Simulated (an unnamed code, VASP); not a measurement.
# SnO2 in VASP and in the unnamed code

```xyz
6
Lattice="-2.0055 2.0055 5.1227 2.0055 -2.0055 5.1227 2.0055 2.0055 -5.1227" Properties=species:S:1:pos:R:3 pbc="T T T"
Sn    0.0000    2.0055    2.5614
Sn    0.0000    0.0000    0.0000
O     0.0000   -0.8700    8.1665
O     0.0000    2.0055    4.6404
O     0.0000    0.0000    2.0790
O     0.0000    2.0055    0.4824
```

Alike in both runs: task single point; functional PBEsol; k mesh 10 × 10 × 10; occupations gaussian, width 0.05 eV; no spin polarisation.

|  | VASP | unnamed code |
| --- | --- | --- |
| version | VASP 6.6.1 | unnamed code |
| potentials or method | VASP PAW PBE potentials, release 64 (Sn_d, O) | scalar-relativistic, plane waves, PAW |
| plane-wave cutoff (eV) | 520 | 420 |
| valence electrons in the cell | 52 | 52 |

The unnamed code gave:

```
gap on the k mesh at the Fermi level (eV)                     : 0.84
least direct gap on the mesh (eV)                             : 1.09
pressure (GPa)                                                : -2.8
traceless stress, the component that is largest in VASP (GPa) : 1.53
rms of the force components (eV/Å)                            : 1.067
```

What did VASP give for the same quantities?

gap on the k mesh at the Fermi level (eV): 0.82; least direct gap on the mesh (eV): 1.08; pressure (GPa): -2.2; traceless stress, the component that is largest in VASP (GPa): 1.71; rms of the force components (eV/Å): 1.060.

VASP's potentials were made for PBE, not for PBEsol, and the unnamed code warns of the same on its side. Atom by atom the forces differ by 0.017 eV/Å (rms over components). The functional is the same, so the differences come from potentials, cutoffs and numerics.

Cost of the runs:

|  | VASP | unnamed code |
| --- | --- | --- |
| wall time | not given | 74 s |
| run on | 1 MPI rank | 2 threads |
| processor | AMD EPYC 7R13 (Zen 3) | Arm Neoverse N1 |
| GPUs | 1 NVIDIA H100 GPU | none |
| launch command | `mpirun -np 1 vasp_std > vasp.out` | `dft run input.yaml --threads 2 --pin off --max-ram 4096MiB --backend cpu --events-out ev --progress --plain --runs-dir out` |

Each run was timed once on a host shared with other jobs, which can slow it. A time includes anything else that the run computed. The unnamed code was a development build. These times show the scale of the cost.
